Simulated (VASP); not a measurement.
# Au (R-3m) in VASP: single point with PBEsol

Aim: the single point of Au with PBEsol.

Everything below comes from runs of VASP 6.6.1. Logs are shortened: lines on timing, memory, paths and dates and some standing lists are left out, and cuts for length are marked.

### Step 1. The cell of the first run

It takes space group R-3m (No. 166, trigonal). The conventional cell has a = 2.888 Å, b = 2.888 Å, c = 14.147 Å, α = 90.00°, β = 90.00°, γ = 120.00°. Au (site symmetry 3m) has 12 Au at 2.69 to 3.10 Å within 3.5 Å.

### Step 2. Single point, PBEsol (atoms displaced along a vibrational mode)

INCAR reads:

```
SYSTEM = Au
  PREC = Accurate
  ENCUT = 520
  EDIFF = 1E-6
  ISMEAR = 0
  SIGMA = 0.15
  LREAL = .FALSE.
  LASPH = .TRUE.
  NELM = 80
  ALGO = Fast
  ISIF = 2
  LWAVE = .FALSE.
  LCHARG = .FALSE.
  GGA = PS
  NBANDS = 18
```

KPOINTS reads:

```
regular mesh
0
G
  24 24 24
  0 0 0
```

POSCAR reads:

```
Au
1.0
    0.0000000000     -2.0419343851     -2.0419343851
   -2.0419343851      0.0000000000     -2.0419343851
    2.0419343851      2.0419343851     -4.0838687702
Au
2
Direct
    0.4911641647      0.4911641647      0.5265075059
    0.0088358353      0.0088358353     -0.0265075059
```

Potentials or basis: VASP PAW PBE potentials, release 64 (Au).

Launch:

```
$ cat potpaw_PBE.64/Au/POTCAR > POTCAR
$ mpirun -np 1 vasp_std > vasp.out
```

OUTCAR:

```text
SYSTEM = Au
   PREC = Accurate
   ENCUT = 520
   EDIFF = 1E-6
   ISMEAR = 0
   LREAL = .FALSE.
   LASPH = .TRUE.
   NELM = 80
   ISIF = 2
   GGA = PS

 ion  position               nearest neighbor table
   1  0.491  0.491  0.527-   2 2.69   2 2.69   2 2.69   2 3.10   2 3.10   2 3.10
   2  0.009  0.009  0.973-   1 2.69   1 2.69   1 2.69   1 3.10   1 3.10   1 3.10

  LATTYP: Found a trigonal (rhomboedric) cell.
 ALAT       =     5.0016973317
 COS(alpha) =     0.8333333333

  Lattice vectors:

 A1 = (   2.0419343851,   4.0838687702,  -2.0419343851)
 A2 = (   4.0838687702,   2.0419343851,  -2.0419343851)
 A3 = (   2.0419343851,   2.0419343851,  -4.0838687702)

Analysis of symmetry for initial positions (statically):
=====================================================================
 Subroutine PRICEL returns:
 Original cell was already a primitive cell.

 Routine SETGRP: Setting up the symmetry group for a
 trigonal (rhombohedral) supercell.

 Subroutine GETGRP returns: Found 12 space group operations
 (whereof  6 operations were pure point group operations)
 out of a pool of 12 trial point group operations.

The static configuration has the point symmetry C_3v.
 The point group associated with its full space group is D_3d.

Analysis of symmetry for dynamics (positions and initial velocities):
=====================================================================
 Subroutine PRICEL returns:
 Original cell was already a primitive cell.

 Routine SETGRP: Setting up the symmetry group for a
 trigonal (rhombohedral) supercell.

 Subroutine GETGRP returns: Found 12 space group operations
 (whereof  6 operations were pure point group operations)
 out of a pool of 12 trial point group operations.

The dynamic configuration has the point symmetry C_3v.
 The point group associated with its full space group is D_3d.

 Subroutine INISYM returns: Found 12 space group operations
 (whereof  6 operations are pure point group operations),
 and found     1 'primitive' translations

----------------------------------------------------------------------------------------

                                     Primitive cell

  volume of cell :      34.0553

  direct lattice vectors                    reciprocal lattice vectors
     0.000000000 -2.041934385 -2.041934385     0.122432925 -0.367298776 -0.122432925
    -2.041934385  0.000000000 -2.041934385    -0.367298776  0.122432925 -0.122432925
     2.041934385  2.041934385 -4.083868770     0.122432925  0.122432925 -0.122432925

  length of vectors
[... 83 lines left out ...]
   LREAL  =      F    real-space projection
   EDIFFG = 0.1E-04   stopping-criterion for IOM
   NSW    =      0    number of steps for IOM
   IBRION =     -1    ionic relax: 0-MD 1-quasi-New 2-CG
   NFREE  =      0    steps in history (QN), initial steepest desc. (CG)
   ISIF   =      2    stress and relaxation
   ISYM   =      2    0-nonsym 1-usesym 2-fastsym
   POTIM  = 0.5000    time-step for ionic-motion
   TEBEG  =    0.0;   TEEND  =   0.0 temperature during run
   PSTRESS=    0.0 pullay stress
   NELECT =      22.0000    total number of electrons
   NUPDOWN=      -1.0000    fix difference up-down
   EMIN   =  10.00;   EMAX   =-10.00  energy-range for DOS
   EFERMI =   0.00;   METHOD = LEGACY
   ISMEAR =     0;   SIGMA  =   0.15  broadening in eV -4-tet -1-fermi 0-gaus
   EFERMI_NEDOS =   21; number of points for ismear=-14 and -15
   IALGO  =     68    algorithm
   IMIX   =      4    mixing-type and parameters
     AMIX     =   0.40;   BMIX     =  1.00
     AMIX_MAG =   1.60;   BMIX_MAG =  1.00
  volume/ion in A,a.u.               =      17.03       114.91
  Fermi-wavevector in a.u.,A,eV,Ry     =   1.415209  2.674357 27.249977  2.002817
  Thomas-Fermi vector in A             =   2.536671
   LORBIT       =      0    0 simple, 1 ext, 2 COOP (PROOUT), +10 PAW based schemes
   GGA     = PS    functional components
   LHFCALC =     F    Hartree Fock is set to
   AEXX    =    0.0000 exact exchange contribution
   IVDW    =     0    specifies the selected vdW correction
   LEPSILON=     F    determine dielectric tensor
   LRPA    =     F    only Hartree local field effects (RPA)
 non-spin polarized calculation
 RMM-DIIS sequential band-by-band and
 Gauss-broadening in eV      SIGMA  =   0.15
  energy-cutoff  :      520.00
  volume of cell :       34.06
 maximum number of plane-waves:       944
 NGX is ok and might be reduce to    24

 number of electron      22.0000001 magnetization

 Free energy of the ion-electron system (eV)
  ---------------------------------------------------
  ext. energy  EPLUGINS =         0.00000000
  ---------------------------------------------------
  free energy    TOTEN  =        -7.57423771 eV

  energy without entropy =       -7.56887244  energy(sigma->0) =       -7.57155508

 E-fermi :   9.3408     XC(G=0): -12.8572

 val. band max:        9.3317728292   @ k =  -0.2083   0.5000   0.0833
 cond. band min:       9.3480115631   @ k =  -0.4167  -0.4167   0.2083
 fundamental gap:      0.0162387339
 Fermi energy:         9.3408361827

 k-point     1 :       0.0000    0.0000    0.0000
  band No.  band energies     occupation
      1      -0.7218      2.00000
      2       1.8208      2.00000
      3       4.4101      2.00000
      4       4.4101      2.00000
      5       4.4418      2.00000
      6       4.4418      2.00000
[... 481 lines left out ...]
      5       4.7972      2.00000
      6       5.0016      2.00000
[... 10 lines left out ...]
     17      23.0384      0.00000
     18      23.1620      0.00000

 [... further k-points ...]

------------------------ aborting loop because EDIFF is reached ----------------------------------------

  FORCE on cell =-STRESS in cart. coord.  units (eV):
  Direction    XX          YY          ZZ          XY          YZ          ZX
  --------------------------------------------------------------------------------------
  -------------------------------------------------------------------------------------
  Total        1.3347286      1.3347286      1.3347286      0.2892570     -0.2892570     -0.2892570
  in kB       62.7940085     62.7940085     62.7940085     13.6084642    -13.6084642    -13.6084642
  external PRESSURE =      62.7940085 kB  Pullay stress =       0.0000000 kB

 VOLUME and BASIS-vectors are now :
 -----------------------------------------------------------------------------
  energy-cutoff  :      520.00
  volume of cell :       34.06
      direct lattice vectors                 reciprocal lattice vectors
     0.000000000 -2.041934385 -2.041934385     0.122432925 -0.367298776 -0.122432925
    -2.041934385  0.000000000 -2.041934385    -0.367298776  0.122432925 -0.122432925
     2.041934385  2.041934385 -4.083868770     0.122432925  0.122432925 -0.122432925

 POSITION                                       TOTAL-FORCE (eV/Angst)
 -----------------------------------------------------------------------------------
      0.07217      0.07217     -4.15604        -1.359182     -1.359182      1.359182
      1.96977      1.96977     -4.01170         1.359182      1.359182     -1.359182
 -----------------------------------------------------------------------------------
    total drift:                                0.000000      0.000000     -0.000000

  FREE ENERGIE OF THE ION-ELECTRON SYSTEM (eV)
  ---------------------------------------------------
  free  energy   TOTEN  =        -7.5742377132 eV

  energy  without entropy=       -7.5688724423  energy(sigma->0) =       -7.57155508
```

OSZICAR:

```text
N       E                     dE             d eps       ncg     rms          rms(c)
DAV:   1     0.124369896694E+03    0.12437E+03   -0.11547E+04 48060   0.117E+03
DAV:   2    -0.608318561384E+01   -0.13045E+03   -0.12436E+03 50218   0.262E+02
DAV:   3    -0.822820366247E+01   -0.21450E+01   -0.21339E+01 55428   0.344E+01
DAV:   4    -0.823813427797E+01   -0.99306E-02   -0.99296E-02 52346   0.247E+00
DAV:   5    -0.823822903331E+01   -0.94755E-04   -0.94754E-04 52676   0.254E-01    0.150E+01
RMM:   6    -0.762817868957E+01    0.61005E+00   -0.10157E+00 47292   0.755E+00    0.922E+00
RMM:   7    -0.758089807348E+01    0.47281E-01   -0.17434E-01 48820   0.326E+00    0.344E+00
RMM:   8    -0.757432636769E+01    0.65717E-02   -0.23414E-02 49634   0.118E+00    0.465E-01
RMM:   9    -0.757424844026E+01    0.77927E-04   -0.12981E-03 52244   0.267E-01    0.148E-01
RMM:  10    -0.757424951954E+01   -0.10793E-05   -0.21447E-04 52675   0.105E-01    0.959E-02
RMM:  11    -0.757424949476E+01    0.24790E-07   -0.10200E-04 51409   0.707E-02    0.520E-02
RMM:  12    -0.757423724410E+01    0.12251E-04   -0.48370E-05 50772   0.511E-02    0.929E-03
RMM:  13    -0.757423771321E+01   -0.46911E-06   -0.30323E-06 41723   0.118E-02
   1 F= -.75742377E+01 E0= -.75715551E+01  d E =-.536527E-02
```

stdout:

```text
POSCAR found type information on POSCAR Au
 POSCAR found :  1 types and       2 ions
 scaLAPACK will be used
 -----------------------------------------------------------------------------
|                                                                             |
|                                                                             |
|     You enforced a specific xc type in the INCAR file but a different       |
|     I HOPE YOU KNOW WHAT YOU ARE DOING!                                     |
|                                                                             |
 -----------------------------------------------------------------------------

 LDA part: xc-table for (Slater+PW92), standard interpolation
 POSCAR, INCAR and KPOINTS ok, starting setup
 FFT: planning ... GRIDC
 FFT: planning ... GRID_SOFT
 FFT: planning ... GRID
 WAVECAR not read
 entering main loop
```

Wall time 17 min (1 thread of Intel Xeon 8259CL, shared host); peak memory 0.71 GiB.

Results:

```
Free energy            : -7.5742 eV
Pressure               : 6.3 GPa
Largest force          : 2.354 eV/Å
Band gap on the k mesh : zero (bands 11 and 12 overlap by 5.64 eV)
```

Forces on the atoms (eV/Å):
```
Au  -1.359 -1.359  1.359
Au   1.359  1.359 -1.359
```

Caveat: the cell differs from its parent crystal (atoms displaced along a vibrational mode); the cell stands under pressure; the PAW data sets were made with another functional, which shifts forces and pressure a little; spin-orbit coupling is left out, which moves the levels of the heavy elements.
